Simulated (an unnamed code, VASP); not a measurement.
**ZnAs2C: VASP beside the unnamed code**

```
Zn C As
1.0
     3.59226    0.00000    0.00000
    -1.79613    3.11099    0.00000
     0.00000    0.00000    6.18099
Zn C As
1 1 2
Direct
  0.33333 0.66667 0.00670
  0.66667 0.33333 0.51422
  0.33333 0.66667 0.39809
  0.66667 0.33333 0.83099
```

Alike in both runs: task single point; functional PBE0; k mesh 6 × 6 × 2; occupations fermi-dirac, width 0.02 eV; no spin polarisation.

|  | VASP | unnamed code |
| --- | --- | --- |
| version | VASP 6.6.1 | unnamed code |
| potentials or method | VASP PAW PBE potentials, release 64 (Zn, C, As) | plane waves |
| plane-wave cutoff (eV) | 520 | 420 |
| valence electrons in the cell | 26 | 46 |

The unnamed code gave:

```
pressure (GPa)                                                : -0.6
traceless stress, the component that is largest in VASP (GPa) : 1.73
rms of the force components (eV/Å)                            : 0.067
```

Q: What did VASP give for the same quantities?

A: Pressure (GPa): -0.8; traceless stress, the component that is largest in VASP (GPa): 1.88; rms of the force components (eV/Å): 0.063.

Atom by atom the forces differ by 0.013 eV/Å (rms over components). With one functional, cell and mesh, what is left measures potentials, basis and numerics. VASP's potentials hold 26 valence electrons a cell and the unnamed code's 46, so a difference there can come from the potentials and not from the codes. The unnamed code's warnings: filled band counts differ across k points, stress exchange threshold loose, stress scf threshold loose.

The k mesh is coarse, so the values compare programs but aren't converged.

Time and hardware:

- unnamed code: 44 s of wall time on 4 threads of an Arm Neoverse N1, started by `dft run input.yaml --threads 4 --pin off --max-ram 3686MiB --backend cpu --events-out ev --progress --plain --runs-dir out`.

Each time is that of a single run on a shared host, so it is rough. A time includes anything else that the run computed. The unnamed code was a development build.
